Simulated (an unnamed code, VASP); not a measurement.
Y: VASP beside the unnamed code

Contents of INCAR:

```
ALGO = Normal ; EDIFF = 1E-7
EDIFFG = -0.002 ; ENCUT = 600
GGA = CA ; IBRION = 2
ISIF = 3 ; ISMEAR = 0
LASPH = T ; LCHARG = F
LREAL = F ; LWAVE = F
NELM = 60 ; NSW = 100
PREC = Accurate ; SIGMA = 0.1
```

File KPOINTS:

```
k-points
0
Gamma
  12 12 6
```

File POSCAR:

```
Y
1.0
    3.5482272144      0.0000000028      0.0000000000
   -1.7741136096      3.0728549047      0.0000000000
    0.0000000000      0.0000000000      5.4939794183
Y
2
Direct
    0.3333333333      0.6666666667      0.2500000000
    0.6666666667      0.3333333333      0.7500000000
```

Input for the unnamed code:

```yaml
crystal:
  lattice:
    - [3.5482272144, 2.8e-09, 0.0]
    - [-1.7741136096, 3.0728549047, 0.0]
    - [0.0, 0.0, 5.4939794183]
  atoms:
    - { symbol: "Y", position: [0.3333333333, 0.6666666667, 0.25] }
    - { symbol: "Y", position: [0.6666666667, 0.3333333333, 0.75] }
basis:
  ecutwfc: 420
kpoints:
  mp_grid: { grid: [12, 12, 6] }
hamiltonian:
  xc: lda
  pseudopotentials: { kind: paw, paw: { folder: soft_1 } }
scf:
  occupations: { method: gaussian, width: 0.1 }
output:
  forces: true
  stress: true
  eigenvalues: true
relax:
  adjacent_minimum: "off"
  f_tol: 0.002
  max_steps: 80
  cell: { stress_tol: 0.02 }
```

Alike in both runs: task relaxation of cell and atoms; functional LDA; k mesh 12 × 12 × 6; occupations gaussian, width 0.1 eV; no spin polarisation.

```csv
,VASP,unnamed code
version,VASP 6.6.1,unnamed code
potentials or method,"VASP PAW LDA potentials, release 64 (Y_sv)","scalar-relativistic, plane waves, PAW"
plane-wave cutoff (eV),600,420
valence electrons in the cell,22,22
```

```csv
,VASP,unnamed code,unnamed code less VASP
"gap on the k mesh at the Fermi level, each at its own relaxed structure (eV)",none,none,-
relaxed volume (Å³/atom),29.86,29.95,+0.092
relaxed length of the cell vector where the two differ most in proportion (Å),3.544,3.548,+0.0040
```

The unnamed code warns that its potentials were made for another functional, while VASP's fit it. LDA's correlation is that of Perdew and Zunger in VASP and of Perdew and Wang (1992) in the unnamed code. A gap of «none» marks a metal or a gap that the smearing closes.

Run times:

|  | VASP | unnamed code |
| --- | --- | --- |
| wall time | not given | 2.2 s |
| run on | 1 core | 4 threads |
| processor | virtual AMD Turin | Arm Neoverse V2 |
| launch command | `mpirun -np 1 vasp_std > vasp.out` | `dft run input.yaml --threads 4 --pin off --max-ram 10240MiB --backend cpu --events-out ev --progress --plain --runs-dir out` |

Each run was timed once on a shared host, so it is rough. The unnamed code's time covers its whole relaxation, of 2 steps. The unnamed code was a development build. These times show the scale of the cost.
